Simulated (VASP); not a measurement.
# Li27H2O in VASP: single point with PBE+D3(BJ)

Aim: the single point of Li27H2O with PBE+D3(BJ).

All numbers are computed with VASP 6.6.1; they aren't measurements. Logs are shortened: lines on timing, memory, paths and dates and some standing lists are left out, and cuts for length are marked.

## (1) The cell of the first run

The cell holds a slab with vacuum, 30 atoms: a = 8.639 Å, b = 8.639 Å, c = 23.309 Å, α = 90.00°, β = 90.00°, γ = 109.47°.

## (2) Single point, PBE+D3(BJ)

INCAR

```
  PREC = Accurate
  ENCUT = 520
  EDIFF = 1E-6
  ISMEAR = 0
  SIGMA = 0.1
  LREAL = Auto
  LASPH = T
  NELM = 100
  ALGO = Normal
  ISIF = 2
  LWAVE = F
  LCHARG = T
  LDIPOL = T
  IDIPOL = 3
  DIPOL = 0.5 0.5 0.461
  GGA = PE
  IVDW = 12
  LELF = T
  LVHAR = T
  LVACPOTAV = T
  NBANDS = 66
```

KPOINTS

```
Automatic mesh
0
Gamma
  3 3 1
```

POSCAR

```
Li27H2O
1.0
    8.6387373980      0.0000000000      0.0000000000
   -2.8795791327      8.1446797267      0.0000000000
    0.0000000000      0.0000000000     23.3085330327
Li O H
27 1 2
Direct
    0.1666666667      0.1666666667      0.3432219431
    0.1666666667      0.5000000000      0.3432219431
    0.1666666667      0.8333333333      0.3432219431
    0.5000000000      0.1666666667      0.3432219431
    0.5000000000      0.5000000000      0.3432219431
    0.5000000000      0.8333333333      0.3432219431
    0.8333333333      0.1666666667      0.3432219431
    0.8333333333      0.5000000000      0.3432219431
    0.8333333333      0.8333333333      0.3432219431
    0.3332121017      0.3322134176      0.4409402543
    0.3403252997      0.6691967972      0.4417589626
    0.3299107430     -0.0032974336      0.4432199734
    0.6712229863      0.3385693463      0.4405984335
    0.6693246892      0.6683521099      0.4424507321
    0.6631586265     -0.0023546400      0.4441472297
   -0.0047873800      0.3268139156      0.4386636902
    0.0065021864      0.6685611159      0.4451082139
    0.0012428252     -0.0007238715      0.4423677556
    0.4966487447      0.5059248166      0.5400862124
    0.5008960402      0.8424434933      0.5484107670
    0.5111332969      0.1841555297      0.5369337738
    0.8313818515      0.4992301367      0.5435871965
    0.8385314146      0.8337629958      0.5410130163
    0.8377749752      0.1663600105      0.5414039022
    0.1559647614      0.4790678815      0.5332662456
    0.1776357789      0.8230659193      0.5511217236
    0.1709048467      0.1593488993      0.5411130045
    0.3385148925      0.8157888494      0.6130821491
    0.3133798610      0.7066907977      0.6310405176
    0.3647504768      0.8979290884      0.6438580137
```

Potentials or basis: VASP PAW PBE potentials, release 64 (Li_sv, O, H).

Run with:

```bash
$ cat potpaw_PBE.64/Li_sv/POTCAR potpaw_PBE.64/O/POTCAR potpaw_PBE.64/H/POTCAR > POTCAR
$ mpirun -np 1 vasp_std > vasp.out
```

OUTCAR:

```text
PREC = Accurate
   ENCUT = 520
   EDIFF = 1E-6
   ISMEAR = 0
   LREAL = Auto
   LASPH = T
   NELM = 100
   ISIF = 2
   GGA = PE
   IVDW = 12
 IVDW          = 12

 ion  position               nearest neighbor table
   1  0.167  0.167  0.343-
   2  0.167  0.500  0.343-
   3  0.167  0.833  0.343-
   4  0.500  0.167  0.343-
   5  0.500  0.500  0.343-
   6  0.500  0.833  0.343-
[... 11 lines left out ...]
  18  0.001  0.999  0.442-
  19  0.497  0.506  0.540-
  20  0.501  0.842  0.548-  28 2.02
  21  0.511  0.184  0.537-
  22  0.831  0.499  0.544-
  23  0.839  0.834  0.541-
  24  0.838  0.166  0.541-
  25  0.156  0.479  0.533-
  26  0.178  0.823  0.551-  28 2.02
  27  0.171  0.159  0.541-
  28  0.339  0.816  0.613-  30 0.98  29 0.99  20 2.02  26 2.02
  29  0.313  0.707  0.631-  28 0.99
  30  0.365  0.898  0.644-  28 0.98

  LATTYP: Found a base centered orthorhombic cell.
 ALAT       =     9.9751547244
 B/A-ratio  =     1.4142135624
 C/A-ratio  =     2.3366587965

  Lattice vectors:

 A1 = (   8.6387373980,   0.0000000000,   0.0000000000)
 A2 = (  -2.8795791327,   8.1446797267,   0.0000000000)
 A3 = (   0.0000000000,   0.0000000000,  23.3085330327)

Analysis of symmetry for initial positions (statically):
=====================================================================
 Subroutine PRICEL returns:
 Original cell was already a primitive cell.

 Routine SETGRP: Setting up the symmetry group for a
 base centered orthorhombic supercell.

 Subroutine GETGRP returns: Found  1 space group operations
 (whereof  1 operations were pure point group operations)
 out of a pool of  8 trial point group operations.

The static configuration has the point symmetry C_1 .

Analysis of symmetry for dynamics (positions and initial velocities):
=====================================================================
 Subroutine PRICEL returns:
 Original cell was already a primitive cell.

 Routine SETGRP: Setting up the symmetry group for a
 base centered orthorhombic supercell.

 Subroutine GETGRP returns: Found  1 space group operations
 (whereof  1 operations were pure point group operations)
 out of a pool of  8 trial point group operations.

The dynamic configuration has the point symmetry C_1 .

 Subroutine INISYM returns: Found  1 space group operations
 (whereof  1 operations are pure point group operations),
 and found     1 'primitive' translations

----------------------------------------------------------------------------------------

                                     Primitive cell

  volume of cell :    1639.9825

  direct lattice vectors                    reciprocal lattice vectors
     8.638737398  0.000000000  0.000000000     0.115757657  0.040926512  0.000000000
    -2.879579133  8.144679727  0.000000000     0.000000000  0.122779536  0.000000000
     0.000000000  0.000000000 23.308533033     0.000000000  0.000000000  0.042902743

  length of vectors
     8.638737398  8.638737398 23.308533033     0.122779536  0.122779536  0.042902743

  position of ions in fractional coordinates (direct lattice)
     0.166666667  0.166666667  0.343221943
     0.166666667  0.500000000  0.343221943
     0.166666667  0.833333333  0.343221943
     0.500000000  0.166666667  0.343221943
     0.500000000  0.500000000  0.343221943
     0.500000000  0.833333333  0.343221943
[... 22 lines left out ...]
     0.313379861  0.706690798  0.631040518
     0.364750477  0.897929088  0.643858014

  ion indices of the primitive-cell ions
   primitive index   ion index
                 1           1
                 2           2
                 3           3
                 4           4
                 5           5
                 6           6
[... 22 lines left out ...]
                29          29
                30          30

----------------------------------------------------------------------------------------

 KPOINTS: Automatic mesh

Automatic generation of k-mesh.
 Grid dimensions read from file:
 generate k-points for:    3    3    1

 Generating k-lattice:

  Cartesian coordinates                     Fractional coordinates (reciprocal lattice)
     0.038585886  0.013642171  0.000000000     0.333333333  0.000000000  0.000000000
     0.000000000  0.040926512  0.000000000     0.000000000  0.333333333  0.000000000
     0.000000000  0.000000000  0.042902743     0.000000000  0.000000000  1.000000000

  Length of vectors
     0.040926512  0.040926512  0.042902743

  Shift w.r.t. Gamma in fractional coordinates (k-lattice)
     0.000000000  0.000000000  0.000000000

 Subroutine IBZKPT returns following result:
 ===========================================

 Found      5 irreducible k-points:

 Following reciprocal coordinates:
            Coordinates               Weight
  0.000000  0.000000  0.000000      1.000000
  0.333333  0.000000  0.000000      2.000000
  0.000000  0.333333  0.000000      2.000000
  0.333333  0.333333  0.000000      2.000000
 -0.333333  0.333333  0.000000      2.000000
   k-points           NKPTS =      5   k-points in BZ     NKDIM =      5   number of bands    NBANDS=     66
   number of dos      NEDOS =    301   number of ions     NIONS =     30
   total plane-waves  NPLWV = 737280
   dimension x,y,z NGX =    64 NGY =   64 NGZ =  180
   dimension x,y,z NGXF=   128 NGYF=  128 NGZF=  360
   ions per type =              27   1   2
   NGX,Y,Z   is equivalent  to a cutoff of  12.32, 12.32, 12.84 a.u.
   NGXF,Y,Z  is equivalent  to a cutoff of  24.63, 24.63, 25.68 a.u.
 SYSTEM =  unknown system
   PREC   = accura    normal or accurate (medium, high low for compatibility)
   ISTART =      0    job   : 0-new  1-cont  2-samecut
   ICHARG =      2    charge: 1-file 2-atom 10-const
   ISPIN  =      1    spin polarized calculation?
   LNONCOLLINEAR =      F non collinear calculations
   LSORBIT =      F    spin-orbit coupling
   LASPH  =      T    aspherical Exc in radial PAW
   ENCUT  =  520.0 eV  38.22 Ry    6.18 a.u.  16.06 16.06 43.34*2*pi/ulx,y,z
   NELM   =    100;   NELMIN=  2; NELMDL= -5     # of ELM steps
   EDIFF  = 0.1E-05   stopping-criterion for ELM
   LREAL  =      T    real-space projection
   EDIFFG = 0.1E-04   stopping-criterion for IOM
   NSW    =      0    number of steps for IOM
   IBRION =     -1    ionic relax: 0-MD 1-quasi-New 2-CG
   NFREE  =      0    steps in history (QN), initial steepest desc. (CG)
   ISIF   =      2    stress and relaxation
   ISYM   =      2    0-nonsym 1-usesym 2-fastsym
   POTIM  = 0.5000    time-step for ionic-motion
   TEBEG  =    0.0;   TEEND  =   0.0 temperature during run
   PSTRESS=    0.0 pullay stress
   NELECT =      89.0000    total number of electrons
   NUPDOWN=      -1.0000    fix difference up-down
   EMIN   =  10.00;   EMAX   =-10.00  energy-range for DOS
   EFERMI =   0.00;   METHOD = LEGACY
   ISMEAR =     0;   SIGMA  =   0.10  broadening in eV -4-tet -1-fermi 0-gaus
   EFERMI_NEDOS =   21; number of points for ismear=-14 and -15
   IALGO  =     38    algorithm
   IMIX   =      4    mixing-type and parameters
     AMIX     =   0.40;   BMIX     =  1.00
     AMIX_MAG =   1.60;   BMIX_MAG =  1.00
  volume/ion in A,a.u.               =      54.67       368.90
  Fermi-wavevector in a.u.,A,eV,Ry     =   0.619810  1.171271  5.226871  0.384164
  Thomas-Fermi vector in A             =   1.678739
   LORBIT       =      0    0 simple, 1 ext, 2 COOP (PROOUT), +10 PAW based schemes
   GGA     = PE    functional components
   LHFCALC =     F    Hartree Fock is set to
   AEXX    =    0.0000 exact exchange contribution
   IVDW    =    12    specifies the selected vdW correction
   LEPSILON=     F    determine dielectric tensor
   LRPA    =     F    only Hartree local field effects (RPA)
 non-spin polarized calculation
 Gauss-broadening in eV      SIGMA  =   0.10
  energy-cutoff  :      520.00
  volume of cell :     1639.98
 maximum number of plane-waves:     44210
   NGX = 33   NGY = 33   NGZ = 87

 dipolmoment           0.000000      0.000000      0.000216 electrons x Angstroem

 number of electron      88.9999996 magnetization

 dipolmoment           0.000000      0.000000     -0.185142 electrons x Angstroem

 Free energy of the ion-electron system (eV)
  ---------------------------------------------------
  ext. energy  EPLUGINS =         0.00000000
  ---------------------------------------------------
  free energy    TOTEN  =       -61.52334934 eV

  energy without entropy =      -61.42163207  energy(sigma->0) =      -61.47249070

 E-fermi :  -1.6843     XC(G=0):  -3.0761

 val. band max:       -1.6879069380   @ k =   0.3333   0.3333   0.0000
 cond. band min:      -1.6646653953   @ k =   0.3333   0.3333   0.0000
 fundamental gap:      0.0232415427
 Fermi energy:        -1.6843072522

 k-point     1 :       0.0000    0.0000    0.0000
  band No.  band energies     occupation
      1     -48.6065      2.00000
      2     -48.5572      2.00000
      3     -48.5499      2.00000
      4     -48.5439      2.00000
      5     -48.5403      2.00000
      6     -48.5342      2.00000
[... 48 lines left out ...]
     55       0.0409      0.00000
     56       0.1640      0.00000

 k-point     2 :       0.3333    0.0000    0.0000
  band No.  band energies     occupation
      1     -48.6064      2.00000
      2     -48.5572      2.00000
      3     -48.5497      2.00000
      4     -48.5438      2.00000
      5     -48.5403      2.00000
      6     -48.5347      2.00000
[... 48 lines left out ...]
     55      -0.5512      0.00000
     56      -0.4517      0.00000

 k-point     3 :       0.0000    0.3333    0.0000
  band No.  band energies     occupation
      1     -48.6065      2.00000
      2     -48.5572      2.00000
      3     -48.5497      2.00000
      4     -48.5438      2.00000
      5     -48.5403      2.00000
      6     -48.5346      2.00000
[... 48 lines left out ...]
     55      -0.5533      0.00000
     56      -0.4662      0.00000

 k-point     4 :       0.3333    0.3333    0.0000
  band No.  band energies     occupation
      1     -48.6064      2.00000
      2     -48.5572      2.00000
      3     -48.5495      2.00000
      4     -48.5436      2.00000
      5     -48.5402      2.00000
      6     -48.5348      2.00000
[... 48 lines left out ...]
     55      -0.6770      0.00000
     56      -0.6034      0.00000

 k-point     5 :      -0.3333    0.3333    0.0000
  band No.  band energies     occupation
      1     -48.6065      2.00000
      2     -48.5572      2.00000
      3     -48.5496      2.00000
      4     -48.5435      2.00000
      5     -48.5402      2.00000
      6     -48.5347      2.00000
[... 48 lines left out ...]
     55      -0.5412      0.00000
     56      -0.5249      0.00000
 [bands above 56 left out]

------------------------ aborting loop because EDIFF is reached ----------------------------------------

 Edisp (eV)   -3.66008

 E8    (eV) :    -1.5775

  FORCE on cell =-STRESS in cart. coord.  units (eV):
  Direction    XX          YY          ZZ          XY          YZ          ZX
  --------------------------------------------------------------------------------------
  -------------------------------------------------------------------------------------
  Total       1.62349     2.33532    -0.42066    -0.32153     0.03364    -0.01903
  in kB       1.58606     2.28149    -0.41097    -0.31412     0.03286    -0.01859
  external pressure =        1.15 kB  Pullay stress =        0.00 kB

 VOLUME and BASIS-vectors are now :
 -----------------------------------------------------------------------------
  energy-cutoff  :      520.00
  volume of cell :     1639.98
      direct lattice vectors                 reciprocal lattice vectors
     8.638737398  0.000000000  0.000000000     0.115757657  0.040926512  0.000000000
    -2.879579133  8.144679727  0.000000000     0.000000000  0.122779536  0.000000000
     0.000000000  0.000000000 23.308533033     0.000000000  0.000000000  0.042902743

 POSITION                                       TOTAL-FORCE (eV/Angst)
 -----------------------------------------------------------------------------------
      0.95986      1.35745      8.00000        -0.004978     -0.005298     -0.023255
      0.00000      4.07234      8.00000         0.009367      0.011590      0.010758
     -0.95986      6.78723      8.00000        -0.003818     -0.010197      0.008418
      3.83944      1.35745      8.00000        -0.002395     -0.012559      0.035547
      2.87958      4.07234      8.00000        -0.001434      0.013611     -0.009898
      1.91972      6.78723      8.00000         0.012829      0.011932     -0.015156
[... 22 lines left out ...]
      0.67223      5.75577     14.70863         0.007216     -0.108479      0.004176
      0.56533      7.31334     15.00739        -0.005037      0.125478      0.061514
 -----------------------------------------------------------------------------------
    total drift:                                0.011533      0.002374      0.004873

  FREE ENERGIE OF THE ION-ELECTRON SYSTEM (eV)
  ---------------------------------------------------
  free  energy   TOTEN  =       -65.1834303510 eV

  energy  without entropy=      -65.0817130808  energy(sigma->0) =      -65.13257172

 vacuum level on the upper side and lower side of the slab         1.174         1.650
```

Run time: 42 min. Hardware: 1 thread of AMD EPYC 7R13 (Zen 3), shared host; peak memory 1.4 GiB.

Results:

```yaml
Free_energy: -65.1834 eV
Largest_force: 0.140 eV/Å
Band_gap_on_the_k_mesh: zero (an odd number of electrons rules out a gap without spin polarisation)
Dispersion_energy_per_atom: -0.122 eV
```

Forces in eV/Å, atoms in the order of the input:
```
Li  -0.005 -0.005 -0.023
Li   0.009  0.012  0.011
Li  -0.004 -0.010  0.008
Li  -0.002 -0.013  0.036
Li  -0.001  0.014 -0.010
Li   0.013  0.012 -0.015
Li  -0.027 -0.056 -0.030
Li   0.023  0.046  0.001
Li  -0.003  0.006  0.034
Li   0.001 -0.005 -0.004
Li   0.004  0.004 -0.002
Li  -0.003 -0.001 -0.002
Li   0.001  0.002 -0.003
Li   0.000  0.000  0.000
Li  -0.002  0.003 -0.002
Li  -0.004 -0.002 -0.003
Li  -0.001  0.001 -0.003
Li  -0.002 -0.001 -0.003
Li   0.002 -0.004 -0.002
Li  -0.016  0.004  0.004
Li   0.000 -0.004  0.005
Li   0.002 -0.001  0.002
Li   0.000 -0.002 -0.001
Li   0.003  0.005  0.004
Li   0.007 -0.004  0.005
Li   0.007  0.005  0.000
Li   0.004 -0.002  0.006
O   -0.007 -0.020 -0.078
H    0.007 -0.108  0.004
H   -0.005  0.125  0.062
```

Caveat: the cutoff is under 1.25 times the usual one of these potentials, so pressure, stress and relaxed cells hold a basis-set (Pulay) error.

The gap in the log of VASP goes by the Fermi energy; the results here count the filled bands.